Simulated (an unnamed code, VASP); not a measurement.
**Bi in VASP and in the unnamed code**

```
CELL_PARAMETERS angstrom
3.35520 0.00000 0.00000
-1.67760 2.90569 0.00000
0.00000 0.00000 5.46313
ATOMIC_POSITIONS crystal
Bi 0.33333 0.66667 0.25000
Bi 0.66667 0.33333 0.75000
```

Change from the starting cell: volume scaled by 0.84, PAW files.

Alike in both runs: task single point; functional PBE; k mesh 14 × 14 × 8; occupations fermi-dirac, width 0.05 eV; no spin polarisation.

|  | VASP | unnamed code |
| --- | --- | --- |
| version | VASP 6.6.1 | unnamed code |
| potentials or method | VASP PAW PBE potentials, release 64 (Bi_d) | PAW with the unnamed code's default frozen-core files, scalar-relativistic |
| plane-wave cutoff (eV) | 520 | 420 |
| valence electrons in the cell | 30 | 30 |

```tsv
	VASP	unnamed code	unnamed code less VASP
pressure (GPa)	13.4	13.5	+0.08
```

Neither program's run includes spin-orbit coupling.

Run times:

|  | VASP | unnamed code |
| --- | --- | --- |
| wall time | not given | 8 s |
| run on | 1 core | 1 thread |
| processor | Intel Xeon 8259CL | Arm Neoverse V1 |
| launch command | `mpirun -np 1 vasp_std > vasp.out` | `dft run input.yaml --threads 1 --pin off --max-ram 2048MiB --backend cpu --events-out ev --progress --plain --runs-dir out` |

Each time is that of a single run on a host shared with other jobs, which can slow it. A run may also have computed things that aren't shown. The unnamed code was a development build.
